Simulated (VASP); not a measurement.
A run of VASP 6.6.1:

The input INCAR:

```
SYSTEM = Ru
PREC     = Accurate       ! precision mode
ENCUT    = 400            ! plane-wave cutoff, eV
EDIFF    = 1E-8           ! SCF threshold, eV
ISMEAR   = -1             ! smearing method
SIGMA    = 0.03           ! smearing width, eV
LREAL    = .FALSE.        ! projectors in reciprocal space
LASPH    = .TRUE.         ! aspherical terms in the spheres
NELM     = 120            ! most SCF steps
ALGO     = Normal         ! electronic algorithm
ISIF     = 2              ! what is computed and relaxed
LWAVE    = .FALSE.        ! write WAVECAR
LCHARG   = .FALSE.        ! write CHGCAR
GGA      = PS             ! functional
LEFG     = .TRUE.       
NBANDS   = 21             ! bands
GGA_COMPAT= .FALSE.
```

Contents of KPOINTS:

```
Automatic mesh
0
G
  14 14 8
  0 0 0
```

POSCAR

```
Ru
1.0
    2.7057993342      0.0000000000      0.0000000000
   -1.3528996671      2.3432909610      0.0000000000
    0.0000000000      0.0000000000      4.4103570000
Ru
2
Direct
    0.3333333333      0.6666666667      0.2500000000
    0.6666666667      0.3333333333      0.7500000000
```

Potentials or basis: VASP PAW PBE potentials, release 64 (Ru_pv).

The run is started by

```bash
$ cat potpaw_PBE.64/Ru_pv/POTCAR > POTCAR
$ mpirun -np 1 vasp_std > vasp.out
```

Hardware: 1 thread of Intel Xeon 8481C, with other jobs on the host.

**Question.** How long does it take, and how much memory?

**Answer.** Wall time 57 s on 1 thread of Intel Xeon 8481C, on a shared host, peak memory 0.15 GiB. Counts: scf iterations 13, k points 120.
